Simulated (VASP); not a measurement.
# SiC in VASP: a series of runs

The runs below take SiC through single point, with r2SCAN.

All numbers are computed with VASP 6.6.1; they aren't measurements. Logs are shortened: lines on timing, memory, paths and dates and some standing lists are left out, and cuts for length are marked.

## Step 1: The cell of the first run

It takes space group P6_3mc (No. 186, hexagonal). The conventional cell has a = 3.079 Å, b = 3.079 Å, c = 15.106 Å, α = 90.00°, β = 90.00°, γ = 120.00°. Within 2.5 Å of Si (site symmetry 3m) lie 4 C at 1.89 Å. Within 2.5 Å of Si (site symmetry 3m) lie 4 C at 1.88 to 1.89 Å. Si (site symmetry 3m) has 4 C at 1.88 to 1.89 Å within 2.5 Å. Within 2.5 Å of C (site symmetry 3m) lie 4 Si at 1.88 to 1.89 Å. C (site symmetry 3m) has 4 Si at 1.89 Å within 2.5 Å. Within 2.5 Å of C (site symmetry 3m) lie 4 Si at 1.88 to 1.89 Å.

## Step 2: Single point, r2SCAN

Contents of POSCAR:

```
SiC
1.0
    3.0785302519      0.0000000000      0.0000000000
   -1.5392651259      2.6660854044      0.0000000000
    0.0000000000      0.0000000000     15.1060956033
Si C
6 6
Direct
    0.0000000000      0.0000000000      0.1250369565
    0.0000000000      0.0000000000      0.6250369565
    0.3333333333      0.6666666667      0.2918182625
    0.6666666667      0.3333333333      0.7918182625
    0.3333333333      0.6666666667      0.9583025972
    0.6666666667      0.3333333333      0.4583025972
    0.0000000000      0.0000000000     -0.0003167564
    0.0000000000      0.0000000000      0.4996832436
    0.3333333333      0.6666666667      0.1668443916
    0.6666666667      0.3333333333      0.6668443916
    0.3333333333      0.6666666667      0.8333145485
    0.6666666667      0.3333333333      0.3333145485
```

Contents of INCAR.step1:

```
SYSTEM = SiC
ALGO = Normal ; EDIFF = 1E-4
ENCUT = 520 ; GGA = PE
ISMEAR = 0 ; LASPH = .TRUE.
LCHARG = .FALSE. ; LREAL = .FALSE.
LWAVE = .TRUE. ; NBANDS = 36
NELM = 60 ; PREC = Accurate
SIGMA = 0.01
```

Contents of INCAR.step2:

```
SYSTEM = SiC
ALGO = Normal ; EDIFF = 1E-6
ENCUT = 520 ; ISIF = 2
ISMEAR = 0 ; ISTART = 1
LASPH = .TRUE. ; LCHARG = .FALSE.
LMIXTAU = .TRUE. ; LREAL = .FALSE.
LWAVE = .FALSE. ; METAGGA = R2SCAN
NBANDS = 36 ; NELM = 60
PREC = Accurate ; SIGMA = 0.01
```

Contents of KPOINTS:

```
k-points
0
G
  8 8 2
  0 0 0
```

Potentials or basis: VASP PAW PBE potentials, release 64 (Si, C).

The run is started by

```console
$ cat potpaw_PBE.64/Si/POTCAR potpaw_PBE.64/C/POTCAR > POTCAR
$ cp INCAR.step1 INCAR
$ mpirun -np 1 vasp_std > vasp.out
$ cp INCAR.step2 INCAR
$ mpirun -np 1 vasp_std > vasp.out
```

OUTCAR:

```text
SYSTEM = SiC
   EDIFF = 1E-6
   ENCUT = 520
   ISIF = 2
   ISMEAR = 0
   ISTART = 1
   LASPH = .TRUE.
   LREAL = .FALSE.
   METAGGA = R2SCAN
   NELM = 60
   PREC = Accurate

 ion  position               nearest neighbor table
   1  0.000  0.000  0.125-   9 1.89   9 1.89   9 1.89   7 1.89   5 3.08   5 3.08   5 3.08   3 3.08
                             3 3.08   3 3.08
   2  0.000  0.000  0.625-  10 1.89  10 1.89  10 1.89   8 1.89   6 3.08   6 3.08   6 3.08   4 3.08
                             4 3.08   4 3.08
   3  0.333  0.667  0.292-  12 1.88  12 1.88  12 1.88   9 1.89   6 3.08   6 3.08   6 3.08   1 3.08
                             1 3.08   1 3.08
   4  0.667  0.333  0.792-  11 1.88  11 1.88  11 1.88  10 1.89   5 3.08   5 3.08   5 3.08   2 3.08
                             2 3.08   2 3.08
   5  0.333  0.667  0.958-   7 1.88   7 1.88   7 1.88  11 1.89   4 3.08   4 3.08   4 3.08   1 3.08
                             1 3.08   1 3.08
   6  0.667  0.333  0.458-   8 1.88   8 1.88   8 1.88  12 1.89   3 3.08   3 3.08   3 3.08   2 3.08
                             2 3.08   2 3.08
   7  0.000  0.000  1.000-   5 1.88   5 1.88   5 1.88   1 1.89
   8  0.000  0.000  0.500-   6 1.88   6 1.88   6 1.88   2 1.89
   9  0.333  0.667  0.167-   1 1.89   1 1.89   1 1.89   3 1.89
  10  0.667  0.333  0.667-   2 1.89   2 1.89   2 1.89   4 1.89
  11  0.333  0.667  0.833-   4 1.88   4 1.88   4 1.88   5 1.89
  12  0.667  0.333  0.333-   3 1.88   3 1.88   3 1.88   6 1.89

  LATTYP: Found a hexagonal cell.
 ALAT       =     3.0785302519
 C/A-ratio  =     4.9069180314

  Lattice vectors:

 A1 = (   3.0785302519,   0.0000000000,   0.0000000000)
 A2 = (  -1.5392651259,   2.6660854044,   0.0000000000)
 A3 = (   0.0000000000,   0.0000000000,  15.1060956033)

Analysis of symmetry for initial positions (statically):
=====================================================================
 Subroutine PRICEL returns:
 Original cell was already a primitive cell.

 Routine SETGRP: Setting up the symmetry group for a
 hexagonal supercell.

 Subroutine GETGRP returns: Found 12 space group operations
 (whereof  6 operations were pure point group operations)
 out of a pool of 24 trial point group operations.

The static configuration has the point symmetry C_3v.
 The point group associated with its full space group is C_6v.

Analysis of symmetry for dynamics (positions and initial velocities):
=====================================================================
 Subroutine PRICEL returns:
 Original cell was already a primitive cell.

 Routine SETGRP: Setting up the symmetry group for a
 hexagonal supercell.

 Subroutine GETGRP returns: Found 12 space group operations
 (whereof  6 operations were pure point group operations)
 out of a pool of 24 trial point group operations.

The dynamic configuration has the point symmetry C_3v.
 The point group associated with its full space group is C_6v.

 Subroutine INISYM returns: Found 12 space group operations
 (whereof  6 operations are pure point group operations),
 and found     1 'primitive' translations

----------------------------------------------------------------------------------------

                                     Primitive cell

  volume of cell :     123.9852

  direct lattice vectors                    reciprocal lattice vectors
     3.078530252  0.000000000  0.000000000     0.324830331  0.187540879  0.000000000
    -1.539265126  2.666085404  0.000000000     0.000000000  0.375081758  0.000000000
     0.000000000  0.000000000 15.106095603     0.000000000  0.000000000  0.066198442

  length of vectors
     3.078530252  3.078530252 15.106095603     0.375081758  0.375081758  0.066198442

  position of ions in fractional coordinates (direct lattice)
     0.000000000  0.000000000  0.125036956
     0.000000000  0.000000000  0.625036956
     0.333333333  0.666666667  0.291818263
     0.666666667  0.333333333  0.791818263
     0.333333333  0.666666667  0.958302597
     0.666666667  0.333333333  0.458302597
     0.000000000  0.000000000  0.999683244
     0.000000000  0.000000000  0.499683244
     0.333333333  0.666666667  0.166844392
     0.666666667  0.333333333  0.666844392
     0.333333333  0.666666667  0.833314548
     0.666666667  0.333333333  0.333314548

  ion indices of the primitive-cell ions
   primitive index   ion index
                 1           1
                 2           2
                 3           3
                 4           4
                 5           5
                 6           6
                 7           7
                 8           8
                 9           9
                10          10
                11          11
                12          12

----------------------------------------------------------------------------------------

 KPOINTS: k-points

Automatic generation of k-mesh.
 Grid dimensions read from file:
 generate k-points for:    8    8    2

 Generating k-lattice:

  Cartesian coordinates                     Fractional coordinates (reciprocal lattice)
     0.040603791  0.023442610  0.000000000     0.125000000 -0.000000000  0.000000000
     0.000000000  0.046885220  0.000000000     0.000000000  0.125000000  0.000000000
     0.000000000  0.000000000  0.033099221     0.000000000  0.000000000  0.500000000

  Length of vectors
     0.046885220  0.046885220  0.033099221

  Shift w.r.t. Gamma in fractional coordinates (k-lattice)
     0.000000000  0.000000000  0.000000000

 Subroutine IBZKPT returns following result:
 ===========================================

 Found     20 irreducible k-points:

 Following reciprocal coordinates:
            Coordinates               Weight
  0.000000  0.000000  0.000000      1.000000
  0.125000  0.000000  0.000000      6.000000
  0.250000  0.000000  0.000000      6.000000
  0.375000  0.000000  0.000000      6.000000
  0.500000  0.000000  0.000000      3.000000
  0.125000  0.125000  0.000000      6.000000
[... 12 lines left out ...]
  0.250000  0.250000  0.500000      6.000000
  0.375000  0.250000  0.500000      6.000000
   k-points           NKPTS =     20   k-points in BZ     NKDIM =     20   number of bands    NBANDS=     36
   number of dos      NEDOS =    301   number of ions     NIONS =     12
   total plane-waves  NPLWV =  64512
   dimension x,y,z NGX =    24 NGY =   24 NGZ =  112
   dimension x,y,z NGXF=    48 NGYF=   48 NGZF=  224
   ions per type =               6   6
   NGX,Y,Z   is equivalent  to a cutoff of  12.96, 12.96, 12.33 a.u.
   NGXF,Y,Z  is equivalent  to a cutoff of  25.92, 25.92, 24.65 a.u.
 SYSTEM =  SiC
   PREC   = accura    normal or accurate (medium, high low for compatibility)
   ISTART =      1    job   : 0-new  1-cont  2-samecut
   ICHARG =      0    charge: 1-file 2-atom 10-const
   ISPIN  =      1    spin polarized calculation?
   LNONCOLLINEAR =      F non collinear calculations
   LSORBIT =      F    spin-orbit coupling
   LASPH  =      T    aspherical Exc in radial PAW
   ENCUT  =  520.0 eV  38.22 Ry    6.18 a.u.   5.72  5.72 28.09*2*pi/ulx,y,z
   NELM   =     60;   NELMIN=  2; NELMDL=  0     # of ELM steps
   EDIFF  = 0.1E-05   stopping-criterion for ELM
   LREAL  =      F    real-space projection
   EDIFFG = 0.1E-04   stopping-criterion for IOM
   NSW    =      0    number of steps for IOM
   IBRION =     -1    ionic relax: 0-MD 1-quasi-New 2-CG
   NFREE  =      0    steps in history (QN), initial steepest desc. (CG)
   ISIF   =      2    stress and relaxation
   ISYM   =      2    0-nonsym 1-usesym 2-fastsym
   POTIM  = 0.5000    time-step for ionic-motion
   TEBEG  =    0.0;   TEEND  =   0.0 temperature during run
   PSTRESS=    0.0 pullay stress
   NELECT =      48.0000    total number of electrons
   NUPDOWN=      -1.0000    fix difference up-down
   EMIN   =  10.00;   EMAX   =-10.00  energy-range for DOS
   EFERMI =   0.00;   METHOD = LEGACY
   ISMEAR =     0;   SIGMA  =   0.01  broadening in eV -4-tet -1-fermi 0-gaus
   EFERMI_NEDOS =   21; number of points for ismear=-14 and -15
   IALGO  =     38    algorithm
   IMIX   =      4    mixing-type and parameters
     AMIX     =   0.40;   BMIX     =  1.00
     AMIX_MAG =   1.60;   BMIX_MAG =  1.00
  volume/ion in A,a.u.               =      10.33        69.72
  Fermi-wavevector in a.u.,A,eV,Ry     =   1.193160  2.254745 19.369672  1.423631
  Thomas-Fermi vector in A             =   2.329181
   LORBIT       =      0    0 simple, 1 ext, 2 COOP (PROOUT), +10 PAW based schemes
   METAGGA = R2SCAN    functional components
   LHFCALC =     F    Hartree Fock is set to
   AEXX    =    0.0000 exact exchange contribution
   IVDW    =     0    specifies the selected vdW correction
   LEPSILON=     F    determine dielectric tensor
   LRPA    =     F    only Hartree local field effects (RPA)
 non-spin polarized calculation
 Gauss-broadening in eV      SIGMA  =   0.01
  energy-cutoff  :      520.00
  volume of cell :      123.99
 maximum number of plane-waves:      3358
 NGX is ok and might be reduce to    24

 number of electron      47.9999999 magnetization

 Free energy of the ion-electron system (eV)
  ---------------------------------------------------
  ext. energy  EPLUGINS =         0.00000000
  ---------------------------------------------------
  free energy    TOTEN  =      -115.96146237 eV

  energy without entropy =     -115.96146237  energy(sigma->0) =     -115.96146237

 E-fermi :   8.1324     XC(G=0): -11.9381

 val. band max:        8.0459691419   @ k =   0.0000   0.0000   0.0000
 cond. band min:      10.4443291833   @ k =   0.5000   0.0000   0.0000
 fundamental gap:      2.3983600413
 Fermi energy:         8.1323859242

 k-point     1 :       0.0000    0.0000    0.0000
  band No.  band energies     occupation
      1      -8.1997      2.00000
      2      -7.6589      2.00000
      3      -7.6225      2.00000
      4      -6.0842      2.00000
      5      -6.0532      2.00000
      6      -4.5690      2.00000
[... 28 lines left out ...]
     35      15.9688      0.00000
     36      16.0428      0.00000

 k-point     2 :       0.1250    0.0000    0.0000
  band No.  band energies     occupation
      1      -7.9189      2.00000
      2      -7.3828      2.00000
      3      -7.3454      2.00000
      4      -5.8236      2.00000
      5      -5.7922      2.00000
      6      -4.3374      2.00000
[... 28 lines left out ...]
     35      16.2112      0.00000
     36      16.3048      0.00000

 k-point     3 :       0.2500    0.0000    0.0000
  band No.  band energies     occupation
      1      -7.0956      2.00000
      2      -6.5771      2.00000
      3      -6.5358      2.00000
      4      -5.0785      2.00000
      5      -5.0459      2.00000
      6      -3.7080      2.00000
[... 28 lines left out ...]
     35      16.5866      0.00000
     36      16.8501      0.00000
[... 586 lines left out ...]
 k-point    19 :       0.2500    0.2500    0.5000
  band No.  band energies     occupation
      1      -4.9865      2.00000
      2      -4.9865      2.00000
      3      -4.1473      2.00000
      4      -4.1473      2.00000
      5      -3.0768      2.00000
      6      -3.0768      2.00000
[... 28 lines left out ...]
     35      17.1503      0.00000
     36      17.1503      0.00000

 k-point    20 :       0.3750    0.2500    0.5000
  band No.  band energies     occupation
      1      -3.9436      2.00000
      2      -3.9436      2.00000
      3      -3.5920      2.00000
      4      -3.5920      2.00000
      5      -3.2206      2.00000
      6      -3.2206      2.00000
[... 28 lines left out ...]
     35      17.5678      0.00000
     36      17.5678      0.00000

------------------------ aborting loop because EDIFF is reached ----------------------------------------

  FORCE on cell =-STRESS in cart. coord.  units (eV):
  Direction    XX          YY          ZZ          XY          YZ          ZX
  --------------------------------------------------------------------------------------
  -------------------------------------------------------------------------------------
  Total       -0.1469096     -0.1469096     -0.1269437     -0.0000000      0.0000000      0.0000000
  in kB       -1.8984150     -1.8984150     -1.6404079     -0.0000000      0.0000000      0.0000000
  external PRESSURE =      -1.8124127 kB  Pullay stress =       0.0000000 kB

 VOLUME and BASIS-vectors are now :
 -----------------------------------------------------------------------------
  energy-cutoff  :      520.00
  volume of cell :      123.99
      direct lattice vectors                 reciprocal lattice vectors
     3.078530252  0.000000000  0.000000000     0.324830331  0.187540879  0.000000000
    -1.539265126  2.666085404  0.000000000     0.000000000  0.375081758  0.000000000
     0.000000000  0.000000000 15.106095603     0.000000000  0.000000000  0.066198442

 POSITION                                       TOTAL-FORCE (eV/Angst)
 -----------------------------------------------------------------------------------
      0.00000      0.00000      1.88882        -0.000000     -0.000000      0.002320
      0.00000      0.00000      9.44187         0.000000      0.000000      0.002320
     -0.00000      1.77739      4.40823        -0.000000      0.000000      0.000480
      1.53927      0.88870     11.96128         0.000000     -0.000000      0.000480
     -0.00000      1.77739     14.47621        -0.000000     -0.000000      0.000520
      1.53927      0.88870      6.92316         0.000000      0.000000      0.000520
      0.00000      0.00000     15.10131         0.000000      0.000000     -0.001427
      0.00000      0.00000      7.54826         0.000000     -0.000000     -0.001427
     -0.00000      1.77739      2.52037        -0.000000      0.000000     -0.000768
      1.53927      0.88870     10.07342         0.000000      0.000000     -0.000768
     -0.00000      1.77739     12.58813        -0.000000      0.000000     -0.001124
      1.53927      0.88870      5.03508         0.000000      0.000000     -0.001124
 -----------------------------------------------------------------------------------
    total drift:                               -0.000000     -0.000000      0.000583

  FREE ENERGIE OF THE ION-ELECTRON SYSTEM (eV)
  ---------------------------------------------------
  free  energy   TOTEN  =      -115.9614623664 eV

  energy  without entropy=     -115.9614623664  energy(sigma->0) =     -115.96146237
```

Wall time 2.9 min (1 thread of Intel Xeon 6975P-C (Granite Rapids), shared host); peak memory 0.27 GiB.

What came out:

- Free energy: -115.9615 eV
- Pressure: -0.2 GPa
- Band gap on the k mesh: 2.40 eV (least direct gap 3.56 eV)

Forces in eV/Å, atoms in the order of the input:
```
Si   0.000  0.000  0.002
Si   0.000  0.000  0.002
Si   0.000  0.000  0.000
Si   0.000  0.000  0.000
Si   0.000  0.000  0.001
Si   0.000  0.000  0.001
C    0.000  0.000 -0.001
C    0.000  0.000 -0.001
C    0.000  0.000 -0.001
C    0.000  0.000 -0.001
C    0.000  0.000 -0.001
C    0.000  0.000 -0.001
```

Caveat: the PAW data sets were made with another functional, which shifts forces and pressure a little. r2SCAN opens gaps a little over a GGA but as a rule still falls short of measured ones.

## Step 3: Single point, r2SCAN

Contents of POSCAR:

```
SiC
1.0
    1.5392639331     -2.6660812226      0.0000000000
    1.5392639331      2.6660812226      0.0000000000
    0.0000000000      0.0000000000     15.1064216954
Si C
6 6
Direct
    0.1666673167      0.8333326833      0.8577024359
    0.8333326833      0.1666673167      0.3577024359
    0.4999962739      0.5000037261      0.5244855757
    0.5000037261      0.4999962739      0.0244855757
    0.8333302576      0.1666697424      0.6912198601
    0.1666697424      0.8333302576      0.1912198601
    0.4999966557      0.5000033443      0.6498429097
    0.5000033443      0.4999966557      0.1498429097
    0.1666701486      0.8333298514      0.9826793252
    0.8333298514      0.1666701486      0.4826793252
    0.8333333346      0.1666666654      0.8162098932
    0.1666666654      0.8333333346      0.3162098932
```

Contents of INCAR.step1:

```
SYSTEM = SiC
PREC     = Accurate       ! precision mode
ENCUT    = 520            ! plane-wave cutoff, eV
ISMEAR   = 0              ! smearing method
SIGMA    = 0.01           ! smearing width, eV
LREAL    = .False.        ! projectors in reciprocal space
LASPH    = .True.         ! aspherical terms in the spheres
NELM     = 100            ! most SCF steps
NBANDS   = 36             ! bands
GGA      = PE             ! functional
ALGO     = Normal         ! electronic algorithm
EDIFF    = 1E-4           ! SCF threshold, eV
LWAVE    = .True.         ! write WAVECAR
LCHARG   = .False.        ! write CHGCAR
```

Contents of INCAR.step2:

```
SYSTEM = SiC
PREC     = Accurate       ! precision mode
ENCUT    = 520            ! plane-wave cutoff, eV
EDIFF    = 1E-6           ! SCF threshold, eV
ISMEAR   = 0              ! smearing method
SIGMA    = 0.01           ! smearing width, eV
LREAL    = .False.        ! projectors in reciprocal space
LASPH    = .True.         ! aspherical terms in the spheres
NELM     = 100            ! most SCF steps
ALGO     = Normal         ! electronic algorithm
ISIF     = 2              ! what is computed and relaxed
LWAVE    = .False.        ! write WAVECAR
LCHARG   = .False.        ! write CHGCAR
METAGGA  = R2SCAN         ! meta-GGA
LMIXTAU  = .True.       
NBANDS   = 36             ! bands
ISTART   = 1
```

Contents of KPOINTS:

```
Automatic mesh
0
Gamma
  8 8 2
  0 0 0
```

Potentials or basis: VASP PAW PBE potentials, release 64 (Si, C).

The run is started by

```console
$ cat potpaw_PBE.64/Si/POTCAR potpaw_PBE.64/C/POTCAR > POTCAR
$ cp INCAR.step1 INCAR
$ mpirun -np 1 vasp_std > vasp.out
$ cp INCAR.step2 INCAR
$ mpirun -np 1 vasp_std > vasp.out
```

Run time: 4.6 min. Hardware: 1 thread of Intel Xeon 6975P-C (Granite Rapids), shared host; peak memory 0.33 GiB.

It converged, with:

```
Free energy            : -115.9615 eV
Pressure               : -0.2 GPa
Band gap on the k mesh : 2.40 eV (least direct gap 3.56 eV)
```

Levels at points of the mesh, in eV from the valence-band top:
```
           k point  band 22  band 23  band 24  band 25  band 26  band 27
(0.00, 0.00, 0.00)    -0.04     0.00     0.00     5.76     5.93     6.34
(0.50, 0.00, 0.00)    -1.87    -1.71    -1.16     2.40     2.61     3.67
(0.50, 0.50, 0.00)    -1.87    -1.71    -1.16     2.40     2.61     3.67
(0.00, 0.00, 0.50)    -0.10    -0.10    -0.10     5.83     5.83     6.58
(0.50, 0.00, 0.50)    -1.79    -1.37    -1.37     2.46     2.46     3.89
(0.50, 0.50, 0.50)    -1.79    -1.37    -1.37     2.46     2.46     3.89
```

Caveat: the PAW data sets were made with another functional, which shifts forces and pressure a little. A k mesh can miss the band edges.

(Continued in part 2 of 2.)
